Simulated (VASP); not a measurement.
# ZrO2 (Fm-3m) in VASP: notebook, part 2 of 2

VASP 6.6.1. The steps go on from the part before.

## (6) Single point, PBE

File INCAR:

```
ALGO     = Normal         # electronic algorithm
EDIFF    = 1E-6           # SCF threshold, eV
ENCUT    = 600            # plane-wave cutoff, eV
GGA      = PE             # functional
GGA_COMPAT= False        
ISIF     = 2              # what is computed and relaxed
ISMEAR   = 0              # smearing method
LASPH    = True           # aspherical terms in the spheres
LCHARG   = False          # write CHGCAR
LREAL    = False          # projectors in reciprocal space
LWAVE    = False          # write WAVECAR
NBANDS   = 19             # bands
NELM     = 120            # most SCF steps
PREC     = Accurate       # precision mode
SIGMA    = 0.019000000000000003 # smearing width, eV
```

File KPOINTS:

```
k-points
0
Gamma
  9 9 9
```

File POSCAR:

```
ZrO2
1.0
    0.0000000000      2.5450727058      2.5450727058
    2.5450727058      0.0000000000      2.5450727058
    2.5450727058      2.5450727058      0.0000000000
Zr O
1 2
Direct
    0.0000000000      0.0000000000      0.0000000000
    0.7500000000      0.7500000000      0.7500000000
    0.2500000000      0.2500000000      0.2500000000
```

Potentials or basis: VASP PAW PBE potentials, release 64 (Zr_sv, O).

Run with:

```
$ cat potpaw_PBE.64/Zr_sv/POTCAR potpaw_PBE.64/O/POTCAR > POTCAR
$ mpirun -np 1 vasp_std > vasp.out
```

OUTCAR:

```text
EDIFF = 1E-6
   ENCUT = 600
   GGA = PE
   ISIF = 2
   ISMEAR = 0
   LASPH = True
   LREAL = False
   NELM = 120
   PREC = Accurate

 ion  position               nearest neighbor table
   1  0.000  0.000  0.000-   2 2.20   2 2.20   2 2.20   2 2.20   3 2.20   3 2.20   3 2.20   3 2.20

   2  0.750  0.750  0.750-   1 2.20   1 2.20   1 2.20   1 2.20
   3  0.250  0.250  0.250-   1 2.20   1 2.20   1 2.20   1 2.20

  LATTYP: Found a face centered cubic cell.
 ALAT       =     5.0901454116

  Lattice vectors:

 A1 = (   0.0000000000,   2.5450727058,   2.5450727058)
 A2 = (   2.5450727058,   0.0000000000,   2.5450727058)
 A3 = (   2.5450727058,   2.5450727058,   0.0000000000)

Analysis of symmetry for initial positions (statically):
=====================================================================
 Subroutine PRICEL returns:
 Original cell was already a primitive cell.

 Routine SETGRP: Setting up the symmetry group for a
 face centered cubic supercell.

 Subroutine GETGRP returns: Found 48 space group operations
 (whereof 48 operations were pure point group operations)
 out of a pool of 48 trial point group operations.

The static configuration has the point symmetry O_h .

Analysis of symmetry for dynamics (positions and initial velocities):
=====================================================================
 Subroutine PRICEL returns:
 Original cell was already a primitive cell.

 Routine SETGRP: Setting up the symmetry group for a
 face centered cubic supercell.

 Subroutine GETGRP returns: Found 48 space group operations
 (whereof 48 operations were pure point group operations)
 out of a pool of 48 trial point group operations.

The dynamic configuration has the point symmetry O_h .

 Subroutine INISYM returns: Found 48 space group operations
 (whereof 48 operations are pure point group operations),
[... 114 lines left out ...]
   EFERMI_NEDOS =   21; number of points for ismear=-14 and -15
   IALGO  =     38    algorithm
   IMIX   =      4    mixing-type and parameters
     AMIX     =   0.40;   BMIX     =  1.00
     AMIX_MAG =   1.60;   BMIX_MAG =  1.00
  volume/ion in A,a.u.               =      10.99        74.17
  Fermi-wavevector in a.u.,A,eV,Ry     =   1.472657  2.782919 29.507224  2.168720
  Thomas-Fermi vector in A             =   2.587645
   LORBIT       =      0    0 simple, 1 ext, 2 COOP (PROOUT), +10 PAW based schemes
   GGA     = PE    functional components
   LHFCALC =     F    Hartree Fock is set to
   AEXX    =    0.0000 exact exchange contribution
   IVDW    =     0    specifies the selected vdW correction
   LEPSILON=     F    determine dielectric tensor
   LRPA    =     F    only Hartree local field effects (RPA)
 non-spin polarized calculation
 Gauss-broadening in eV      SIGMA  =   0.02
  energy-cutoff  :      600.00
  volume of cell :       32.97
 maximum number of plane-waves:      1114
 NGX is ok and might be reduce to    30
   NGX = 15   NGY = 15   NGZ = 15

 number of electron      23.9999995 magnetization

 Free energy of the ion-electron system (eV)
  ---------------------------------------------------
  ext. energy  EPLUGINS =         0.00000000
  ---------------------------------------------------
  free energy    TOTEN  =       -28.56593864 eV

  energy without entropy =      -28.56593864  energy(sigma->0) =      -28.56593864

 E-fermi :   7.2918     XC(G=0): -11.7820

 val. band max:        7.1703462653   @ k =  -0.4444   0.4444   0.0000
 cond. band min:      10.5744280458   @ k =   0.0000   0.0000   0.0000
 fundamental gap:      3.4040817806
 Fermi energy:         7.2917891983

 k-point     1 :       0.0000    0.0000    0.0000
  band No.  band energies     occupation
      1     -40.8675      2.00000
      2     -18.6878      2.00000
      3     -18.6878      2.00000
      4     -18.6878      2.00000
      5     -10.9747      2.00000
      6      -8.4183      2.00000
[... 505 lines left out ...]
      6      -8.9299      2.00000
[... 11 lines left out ...]
     18      19.4081      0.00000
     19      22.1641      0.00000

 [... further k-points ...]

------------------------ aborting loop because EDIFF is reached ----------------------------------------

  FORCE on cell =-STRESS in cart. coord.  units (eV):
  Direction    XX          YY          ZZ          XY          YZ          ZX
  --------------------------------------------------------------------------------------
  -------------------------------------------------------------------------------------
  Total        0.7762534      0.7762534      0.7762534     -0.0000000     -0.0000000     -0.0000000
  in kB       37.7210294     37.7210294     37.7210294     -0.0000000     -0.0000000     -0.0000000
  external PRESSURE =      37.7210294 kB  Pullay stress =       0.0000000 kB

 VOLUME and BASIS-vectors are now :
 -----------------------------------------------------------------------------
  energy-cutoff  :      600.00
  volume of cell :       32.97
      direct lattice vectors                 reciprocal lattice vectors
     0.000000000  2.545072706  2.545072706    -0.196458042  0.196458042  0.196458042
     2.545072706  0.000000000  2.545072706     0.196458042 -0.196458042  0.196458042
     2.545072706  2.545072706  0.000000000     0.196458042  0.196458042 -0.196458042

 POSITION                                       TOTAL-FORCE (eV/Angst)
 -----------------------------------------------------------------------------------
      0.00000      0.00000      0.00000        -0.000000      0.000000     -0.000000
      3.81761      3.81761      3.81761        -0.000000     -0.000000     -0.000000
      1.27254      1.27254      1.27254         0.000000      0.000000      0.000000
 -----------------------------------------------------------------------------------
    total drift:                                0.000000     -0.000000      0.000000

  FREE ENERGIE OF THE ION-ELECTRON SYSTEM (eV)
  ---------------------------------------------------
  free  energy   TOTEN  =       -28.5659386407 eV

  energy  without entropy=      -28.5659386407  energy(sigma->0) =      -28.56593864
```

OSZICAR:

```text
N       E                     dE             d eps       ncg     rms          rms(c)
DAV:   1     0.200870340975E+03    0.20087E+03   -0.15437E+04  1330   0.144E+03
DAV:   2    -0.246462825903E+02   -0.22552E+03   -0.21924E+03  1638   0.363E+02
DAV:   3    -0.345692317040E+02   -0.99229E+01   -0.98635E+01  1826   0.734E+01
DAV:   4    -0.349013962591E+02   -0.33216E+00   -0.33136E+00  1854   0.100E+01
DAV:   5    -0.349054856519E+02   -0.40894E-02   -0.40883E-02  1596   0.120E+00    0.242E+01
DAV:   6    -0.286616927667E+02    0.62438E+01   -0.23199E+01  1403   0.396E+01    0.837E+00
DAV:   7    -0.285971243012E+02    0.64568E-01   -0.97797E-01  1577   0.776E+00    0.678E+00
DAV:   8    -0.285851326522E+02    0.11992E-01   -0.37108E-01  1459   0.569E+00    0.299E+00
DAV:   9    -0.285648387688E+02    0.20294E-01   -0.58197E-02  1458   0.218E+00    0.340E-01
DAV:  10    -0.285661620025E+02   -0.13232E-02   -0.66216E-03  1543   0.765E-01    0.373E-01
DAV:  11    -0.285659111959E+02    0.25081E-03   -0.90780E-04  1438   0.306E-01    0.497E-02
DAV:  12    -0.285659491935E+02   -0.37998E-04   -0.92280E-05  1526   0.746E-02    0.625E-02
DAV:  13    -0.285659378525E+02    0.11341E-04   -0.41412E-05  1568   0.522E-02    0.746E-03
DAV:  14    -0.285659390285E+02   -0.11760E-05   -0.44562E-06  1510   0.215E-02    0.126E-02
DAV:  15    -0.285659386407E+02    0.38782E-06   -0.10394E-06  1133   0.946E-03
   1 F= -.28565939E+02 E0= -.28565939E+02  d E =-.319047E-21
```

stdout:

```text
POSCAR found type information on POSCAR ZrO
 POSCAR found :  2 types and       3 ions
 scaLAPACK will be used
 LDA part: xc-table for (Slater+PW92), standard interpolation
 POSCAR, INCAR and KPOINTS ok, starting setup
 FFT: planning ... GRIDC
 FFT: planning ... GRID_SOFT
 FFT: planning ... GRID
 WAVECAR not read
 entering main loop
```

It took 31 s on 1 thread of Intel Xeon 8259CL, shared host; peak memory 0.18 GiB.

What came out:

| Item | Value |
| --- | --- |
| Free energy | -28.5659 eV |
| Pressure | 3.8 GPa |
| Band gap on the k mesh | 3.40 eV (least direct gap 3.88 eV) |

Levels at points of the mesh, in eV from the valence-band top:
```
           k point  band 9  band 10  band 11  band 12  band 13  band 14  band 15  band 16
(0.00, 0.00, 0.00)   -5.18    -0.48    -0.48    -0.48     3.40     3.40     6.63     9.42
```

Caveat: the cell stands under pressure; an odd mesh through Γ misses points on the zone boundary, where band edges can lie.

## (7) The runs side by side

```csv
smearing,gap on the mesh (eV),pressure (GPa)
gaussian 0.015 eV,3.40,3.8
gaussian 0.016 eV,3.40,3.8
gaussian 0.017 eV,3.40,3.8
gaussian 0.018 eV,3.40,3.8
gaussian 0.019 eV,3.40,3.8
```

Alike in all rows: task single point; level PBE; potentials or basis VASP PAW PBE potentials, release 64 (Zr_sv, O); no spin polarisation; cell as given; k mesh 9 × 9 × 9; cutoff (eV) 600.

Caveats: the cell stands under pressure; an odd mesh through Γ misses points on the zone boundary, where band edges can lie.

Absolute energies hang on the potentials; compare differences alone.
